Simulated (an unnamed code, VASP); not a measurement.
# Two plane-wave programs on SnO2

Contents of POSCAR:

```
SnO2
1.0
    3.0314776121      0.0000000000      0.0000000000
   -1.5157388060      2.6253366231      0.0000000000
    0.0000000000      0.0000000000     28.8864204808
Sn O
1 2
Direct
    0.3333333333      0.6666666667      0.3115650832
    0.6666666667      0.3333333333      0.3534861056
    0.6666666667      0.3333333333      0.2696440608
```

INCAR.step1

```
SYSTEM = SnO2
PREC = Accurate
ENCUT = 520
EDIFF = 1E-5
ISMEAR = 0
SIGMA = 0.01
LREAL = .False.
LASPH = .True.
NELM = 60
ALGO = Normal
ISIF = 2
LWAVE = .True.
LCHARG = .False.
LDIPOL = .True.
IDIPOL = 3
DIPOL = 0.5 0.5 0.312
NBANDS = 20
GGA = PE
```

File INCAR.step2:

```
SYSTEM = SnO2
PREC = Accurate
ENCUT = 520
EDIFF = 1E-7
ISMEAR = 0
SIGMA = 0.01
LREAL = .False.
LASPH = .True.
NELM = 60
ALGO = Normal
ISIF = 2
LWAVE = .False.
LCHARG = .False.
LDIPOL = .True.
IDIPOL = 3
DIPOL = 0.5 0.5 0.312
GGA = PE
LHFCALC = .True.
HFSCREEN = 0.2079
PRECFOCK = Normal
NBANDS = 20
ISTART = 1
```

Contents of KPOINTS:

```
Automatic mesh
0
Gamma
  6 6 1
  0 0 0
```

Input for the unnamed code:

```yaml
crystal:
  lattice:
    - [3.0314776121, 0.0, 0.0]
    - [-1.515738806, 2.6253366231, 0.0]
    - [0.0, 0.0, 28.8864204808]
  atoms:
    - { symbol: Sn, position: [0.3333333333, 0.6666666667, 0.3115650832] }
    - { symbol: O, position: [0.6666666667, 0.3333333333, 0.3534861056] }
    - { symbol: O, position: [0.6666666667, 0.3333333333, 0.2696440608] }
  periodic: [true, true, false]
kpoints:
  mp_grid: { grid: [6, 6, 1] }
  band_path:
    path: [[0.0, 0.0, 0.0], [0.5, 0.0, 0.0], [0.3333333333, 0.3333333333, 0.0]]
    npoints: 1
hamiltonian:
  xc: hse06
scf:
  occupations: { method: fixed }
  n_extra_bands: 4
output:
  forces: true
  stress: true
  eigenvalues: true
  write_density: true
  write_potential: true
  elf: true
  volumetric_format: npy
```

Change from the starting cell: hydrostatic strain -1.0%.

Alike in both runs: task single point; functional HSE06; k mesh 6 × 6 × 1; no spin polarisation.

|  | VASP | unnamed code |
| --- | --- | --- |
| version | VASP 6.6.1 | unnamed code |
| potentials or method | VASP PAW PBE potentials, release 64 (Sn_d, O) | plane waves, PAW |
| plane-wave cutoff (eV) | 520 | 420 |
| occupations | gaussian, width 0.01 eV | fixed |
| valence electrons in the cell | 26 | 26 |

|  | VASP | unnamed code | unnamed code less VASP |
| --- | --- | --- | --- |
| gap on the k mesh at the Fermi level (eV) | 2.10 | 2.13 | +0.036 |
| rms of the force components (eV/Å) | 0.129 | 0.168 | +0.0384 |

Atom by atom the forces differ by 0.038 eV/Å (rms over components). The unnamed code's warnings: stress exchange threshold loose, stress scf threshold loose, xc potential rough in thin density.

Run times:

- unnamed code: 38 s of wall time on 4 threads of an Arm Neoverse V2, started by `dft run input.yaml --threads 4 --pin off --max-ram 5529MiB --backend cpu --events-out ev --progress --plain --runs-dir out`.

Each time is that of a single run on a shared host, so it is rough. A time includes anything else that the run computed. The unnamed code was a development build.
